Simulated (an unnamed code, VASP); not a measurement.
One calculation of Os, two programs

```
Os
1.0
     2.73938    0.00000    0.00000
    -1.36969    2.37237    0.00000
     0.00000    0.00000    4.31382
Os
2
Direct
  0.33333 0.66667 0.25000
  0.66667 0.33333 0.75000
```

Alike in both runs: task single point; functional r2SCAN; k mesh 13 × 13 × 7; occupations methfessel-paxton of order 1, width 0.03 eV; no spin polarisation.

```csv
,VASP,unnamed code
version,VASP 6.6.1,unnamed code
potentials or method,"VASP PAW PBE potentials, release 64 (Os_sv_GW)","plane waves (500 eV) with PAW, scalar-relativistic"
plane-wave cutoff (eV),620,500
valence electrons in the cell,32,32
```

VASP gave:

- pressure (GPa): -1.0
- traceless stress, the component that is largest in VASP (GPa): -0.35

Task: Which values does the unnamed code return?

Result: Pressure (GPa): -0.3; traceless stress, the component that is largest in VASP (GPa): -0.34.

VASP's potentials were made for PBE, not for r2SCAN.

Spin-orbit coupling is off throughout.

How long it took:

|  | VASP | unnamed code |
| --- | --- | --- |
| wall time | not given | 2.4 s |
| run on | 1 core | 2 threads |
| processor | Intel Xeon Platinum 8259CL (Skylake/Cascade Lake) | Arm Neoverse V2 |
| launch command | `mpirun -np 1 vasp_std > vasp.out` | `dft run input.yaml --threads 2 --pin off --max-ram 5120MiB --backend cpu --events-out ev --progress --plain --runs-dir out` |

Each time is that of a single run on a host shared with other jobs, which can slow it. A time includes anything else that the run computed. The unnamed code was a development build. These times show the scale of the cost.
